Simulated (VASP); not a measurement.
Input of a VASP 6.6.1 run:

File INCAR:

```
SYSTEM = Ca4WF8
PREC     = Accurate       ! precision mode
ENCUT    = 520            ! plane-wave cutoff, eV
EDIFF    = 1E-6           ! SCF threshold, eV
ISMEAR   = 0              ! smearing method
SIGMA    = 0.02           ! smearing width, eV
LREAL    = .False.        ! projectors in reciprocal space
LASPH    = .True.         ! aspherical terms in the spheres
NELM     = 120            ! most SCF steps
ALGO     = Normal         ! electronic algorithm
ISIF     = 2              ! what is computed and relaxed
LWAVE    = .False.        ! write WAVECAR
LCHARG   = .True.         ! write CHGCAR
GGA      = PE             ! functional
LELF     = .True.         ! ELF
LVHAR    = .True.       
NBANDS   = 67             ! bands
GGA_COMPAT= .False.      
NELMDL   = -8
```

The input KPOINTS:

```
Automatic mesh
0
Gamma
  1 1 1
  0 0 0
```

Contents of POSCAR:

```
Ca4WF8
1.0
    5.4066000000      0.0000000000      0.0000000000
    0.0000000000      5.4066000000      0.0000000000
    0.0000000000      0.0000000000     16.0549500000
Ca F W
4 8 1
Direct
    0.0000000000      0.0000000000      0.0622860862
   -0.0019559427      0.4982634188      0.2118252003
    0.3734274775      0.0467360263      0.3685579214
    0.5000000000      0.5000000000      0.0622860862
    0.1030396182      0.7188787778      0.3347989249
    0.1018564347      0.2441521474      0.4477075917
    0.2470415788      0.2548353864      0.1306905970
    0.2448679392      0.7443946288      0.1302671139
    0.7556142493      0.7462092628      0.1292266871
    0.7617511930      0.2614145674      0.1222622929
    0.6160157955      0.2498159657      0.4564972174
    0.6285691562      0.7175250620      0.3662569488
   -0.1402487700      0.4528825879      0.3926769626
```

Potentials or basis: VASP PAW PBE potentials, release 64 (Ca_sv, F, W_sv).

Run with:

```console
$ cat potpaw_PBE.64/Ca_sv/POTCAR potpaw_PBE.64/F/POTCAR potpaw_PBE.64/W_sv/POTCAR > POTCAR
$ mpirun -np 1 vasp_gam > vasp.out
```

Problem. What does it give for the largest force?

Solution. 0.746 eV/Å.

Forces in eV/Å, atoms in the order of the input:
```
Ca   0.226 -0.187 -0.260
Ca   0.063  0.146 -0.729
Ca   0.041  0.172  0.002
Ca  -0.183  0.205 -0.259
F    0.051 -0.149 -0.563
F   -0.063  0.049  0.055
F   -0.065  0.027  0.339
F   -0.071 -0.063  0.128
F    0.029 -0.084  0.255
F    0.053  0.070  0.224
F   -0.107 -0.059  0.169
F   -0.070 -0.074  0.049
W    0.095 -0.055  0.590
```

Caveat: the k points lie up to 1.16 Å⁻¹ apart, too coarse for converged energies, forces and pressures; there is no dipole correction, which matters where the two faces differ.

Timing: the PBE single point behind this (13 atoms in its input) took 3.9 min of wall time on one MPI rank of AMD EPYC 7R13. The host was shared with other jobs.
